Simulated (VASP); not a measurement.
# TaS2 (r.bp) in VASP: single point with PBEsol

Aim: the single point of TaS2 (r.bp) with PBEsol.

All numbers are computed with VASP 6.6.1; they aren't measurements. Logs are shortened: lines on timing, memory, paths and dates and some standing lists are left out, and cuts for length are marked.

## (1) The cell of the first run

The cell holds a slab with vacuum, 3 atoms: a = 3.268 Å, b = 3.268 Å, c = 24.680 Å, α = 90.00°, β = 90.00°, γ = 120.00°.

## (2) Single point, PBEsol

The input, INCAR:

```
SYSTEM = TaS2
PREC = Accurate
ENCUT = 400
EDIFF = 1E-6
ISMEAR = 0
SIGMA = 0.04
LREAL = .FALSE.
LASPH = .TRUE.
NELM = 120
ALGO = Normal
ISIF = 2
LWAVE = .FALSE.
LCHARG = .FALSE.
LDIPOL = .TRUE.
IDIPOL = 3
DIPOL = 0.5 0.5 0.625
GGA = PS
NBANDS = 18
GGA_COMPAT = .FALSE.
NELMDL = -8
```

The input, KPOINTS:

```
regular mesh
0
G
  12 12 1
  0 0 0
```

The input, POSCAR:

```
TaS2
1.0
    3.2678454679      0.0000000000      0.0000000000
   -1.6339227340      2.8300371909      0.0000000000
    0.0000000000      0.0000000000     24.6800000000
S Ta
2 1
Direct
    0.0000000000      0.0000000000      0.5616933450
    0.0000000000      0.0000000000      0.6885653408
    0.3333333333      0.6666666667      0.6249097482
```

Potentials or basis: VASP PAW PBE potentials, release 64 (S, Ta_pv).

On the command line:

```console
$ cat potpaw_PBE.64/S/POTCAR potpaw_PBE.64/Ta_pv/POTCAR > POTCAR
$ mpirun -np 1 vasp_std > vasp.out
```

OUTCAR:

```text
SYSTEM = TaS2
   PREC = Accurate
   ENCUT = 400
   EDIFF = 1E-6
   ISMEAR = 0
   LREAL = .FALSE.
   LASPH = .TRUE.
   NELM = 120
   ISIF = 2
   GGA = PS
   NELMDL = -8

 ion  position               nearest neighbor table
   1  0.000  0.000  0.562-   3 2.45   3 2.45   3 2.45
   2  0.000  0.000  0.689-   3 2.46   3 2.46   3 2.46
   3  0.333  0.667  0.625-   1 2.45   1 2.45   1 2.45   2 2.46   2 2.46   2 2.46

  LATTYP: Found a hexagonal cell.
 ALAT       =     3.2678454679
 C/A-ratio  =     7.5523767089

  Lattice vectors:

 A1 = (   3.2678454679,   0.0000000000,   0.0000000000)
 A2 = (  -1.6339227340,   2.8300371909,   0.0000000000)
 A3 = (   0.0000000000,   0.0000000000,  24.6800000000)

Analysis of symmetry for initial positions (statically):
=====================================================================
 Subroutine PRICEL returns:
 Original cell was already a primitive cell.

 Routine SETGRP: Setting up the symmetry group for a
 hexagonal supercell.

 Subroutine GETGRP returns: Found  6 space group operations
 (whereof  6 operations were pure point group operations)
 out of a pool of 24 trial point group operations.

The static configuration has the point symmetry C_3v.

Analysis of symmetry for dynamics (positions and initial velocities):
=====================================================================
 Subroutine PRICEL returns:
 Original cell was already a primitive cell.

 Routine SETGRP: Setting up the symmetry group for a
 hexagonal supercell.

 Subroutine GETGRP returns: Found  6 space group operations
 (whereof  6 operations were pure point group operations)
 out of a pool of 24 trial point group operations.

The dynamic configuration has the point symmetry C_3v.

 Subroutine INISYM returns: Found  6 space group operations
 (whereof  6 operations are pure point group operations),
 and found     1 'primitive' translations

----------------------------------------------------------------------------------------

                                     Primitive cell

  volume of cell :     228.2437

  direct lattice vectors                    reciprocal lattice vectors
     3.267845468  0.000000000  0.000000000     0.306012022  0.176676123  0.000000000
    -1.633922734  2.830037191  0.000000000     0.000000000  0.353352247  0.000000000
     0.000000000  0.000000000 24.680000000     0.000000000  0.000000000  0.040518639

  length of vectors
     3.267845468  3.267845468 24.680000000     0.353352247  0.353352247  0.040518639
[... 83 lines left out ...]
   ISIF   =      2    stress and relaxation
   ISYM   =      2    0-nonsym 1-usesym 2-fastsym
   POTIM  = 0.5000    time-step for ionic-motion
   TEBEG  =    0.0;   TEEND  =   0.0 temperature during run
   PSTRESS=    0.0 pullay stress
   NELECT =      23.0000    total number of electrons
   NUPDOWN=      -1.0000    fix difference up-down
   EMIN   =  10.00;   EMAX   =-10.00  energy-range for DOS
   EFERMI =   0.00;   METHOD = LEGACY
   ISMEAR =     0;   SIGMA  =   0.04  broadening in eV -4-tet -1-fermi 0-gaus
   EFERMI_NEDOS =   21; number of points for ismear=-14 and -15
   IALGO  =     38    algorithm
   IMIX   =      4    mixing-type and parameters
     AMIX     =   0.40;   BMIX     =  1.00
     AMIX_MAG =   1.60;   BMIX_MAG =  1.00
  volume/ion in A,a.u.               =      76.08       513.42
  Fermi-wavevector in a.u.,A,eV,Ry     =   0.761818  1.439627  7.896366  0.580367
  Thomas-Fermi vector in A             =   1.861142
   LORBIT       =      0    0 simple, 1 ext, 2 COOP (PROOUT), +10 PAW based schemes
   GGA     = PS    functional components
   LHFCALC =     F    Hartree Fock is set to
   AEXX    =    0.0000 exact exchange contribution
   IVDW    =     0    specifies the selected vdW correction
   LEPSILON=     F    determine dielectric tensor
   LRPA    =     F    only Hartree local field effects (RPA)
 non-spin polarized calculation
 Gauss-broadening in eV      SIGMA  =   0.04
  energy-cutoff  :      400.00
  volume of cell :      228.24
 maximum number of plane-waves:      4197
 NGX is ok and might be reduce to    24
   NGX = 11   NGY = 11   NGZ = 81

 dipolmoment           0.000000      0.000000     -0.000001 electrons x Angstroem

 number of electron      23.0000000 magnetization

 dipolmoment           0.000000      0.000000      0.001321 electrons x Angstroem

 Free energy of the ion-electron system (eV)
  ---------------------------------------------------
  ext. energy  EPLUGINS =         0.00000000
  ---------------------------------------------------
  free energy    TOTEN  =       -24.58717886 eV

  energy without entropy =      -24.58586029  energy(sigma->0) =      -24.58651957

 E-fermi :  -3.2893     XC(G=0):  -3.0411

 val. band max:       -3.2951567964   @ k =   0.2500   0.0000   0.0000
 cond. band min:      -3.1929882590   @ k =   0.3333   0.1667   0.0000
 fundamental gap:      0.1021685374
 Fermi energy:        -3.2893173573

 k-point     1 :       0.0000    0.0000    0.0000
  band No.  band energies     occupation
      1     -37.5979      2.00000
      2     -37.4372      2.00000
      3     -37.4372      2.00000
      4     -17.4254      2.00000
      5     -15.7930      2.00000
      6      -9.0267      2.00000
[... 376 lines left out ...]
      5     -15.0901      2.00000
      6      -8.3923      2.00000
[... 10 lines left out ...]
     17       3.8864      0.00000
     18       4.2013      0.00000

------------------------ aborting loop because EDIFF is reached ----------------------------------------

 vacuum level on the upper side and lower side of the slab       (xc-potential included)         0.005        -0.020

  FORCE on cell =-STRESS in cart. coord.  units (eV):
  Direction    XX          YY          ZZ          XY          YZ          ZX
  --------------------------------------------------------------------------------------
  -------------------------------------------------------------------------------------
  Total        0.9285312      0.9285312      0.1240010     -0.0000000      0.0000000      0.0000000
  in kB        6.5179090      6.5179090      0.8704363     -0.0000000      0.0000000      0.0000000
  external PRESSURE =       4.6354181 kB  Pullay stress =       0.0000000 kB

 VOLUME and BASIS-vectors are now :
 -----------------------------------------------------------------------------
  energy-cutoff  :      400.00
  volume of cell :      228.24
      direct lattice vectors                 reciprocal lattice vectors
     3.267845468  0.000000000  0.000000000     0.306012022  0.176676123  0.000000000
    -1.633922734  2.830037191  0.000000000     0.000000000  0.353352247  0.000000000
     0.000000000  0.000000000 24.680000000     0.000000000  0.000000000  0.040518639

 POSITION                                       TOTAL-FORCE (eV/Angst)
 -----------------------------------------------------------------------------------
      0.00000      0.00000     13.86259         0.000000     -0.000000     -0.114478
      0.00000      0.00000     16.99379        -0.000000      0.000000     -0.019209
     -0.00000      1.88669     15.42277         0.000000      0.000000      0.133687
 -----------------------------------------------------------------------------------
    total drift:                               -0.000000     -0.000000     -0.000279

  FREE ENERGIE OF THE ION-ELECTRON SYSTEM (eV)
  ---------------------------------------------------
  free  energy   TOTEN  =       -24.5871788593 eV

  energy  without entropy=      -24.5858602854  energy(sigma->0) =      -24.58651957

 vacuum level on the upper side and lower side of the slab         2.627         2.604
```

stdout:

```text
POSCAR found type information on POSCAR S Ta
 POSCAR found :  2 types and       3 ions
 scaLAPACK will be used
 -----------------------------------------------------------------------------
|                                                                             |
|                                                                             |
|     You enforced a specific xc type in the INCAR file but a different       |
|     I HOPE YOU KNOW WHAT YOU ARE DOING!                                     |
|                                                                             |
 -----------------------------------------------------------------------------

 LDA part: xc-table for (Slater+PW92), standard interpolation
 POSCAR, INCAR and KPOINTS ok, starting setup
 FFT: planning ... GRIDC
 FFT: planning ... GRID_SOFT
 FFT: planning ... GRID
 WAVECAR not read
 entering main loop
```

Wall time 38 s (1 thread of Intel Xeon 6975P-C (Granite Rapids), shared host); peak memory 0.29 GiB.

What came out:

- Free energy: -24.5872 eV
- Largest force: 0.134 eV/Å

Forces on the atoms (eV/Å):
```
S    0.000  0.000 -0.114
S    0.000  0.000 -0.019
Ta   0.000  0.000  0.134
```

Levels at points of the mesh, in eV from the Fermi level:
```csv
k point,band 7,band 8,band 9,band 10,band 11,band 12,band 13,band 14,band 15,band 16
"(0.00, 0.00, 0.00)",-2.31,-2.31,-1.61,-1.11,-1.11,0.96,3.49,3.49,3.57,3.57
"(0.50, 0.00, 0.00)",-4.52,-3.85,-2.85,-1.59,-1.05,-0.27,3.96,4.32,4.60,5.54
```

Caveat: the PAW data sets were made with another functional, which shifts forces and pressure a little; spin-orbit coupling is left out, which moves the levels of the heavy elements.
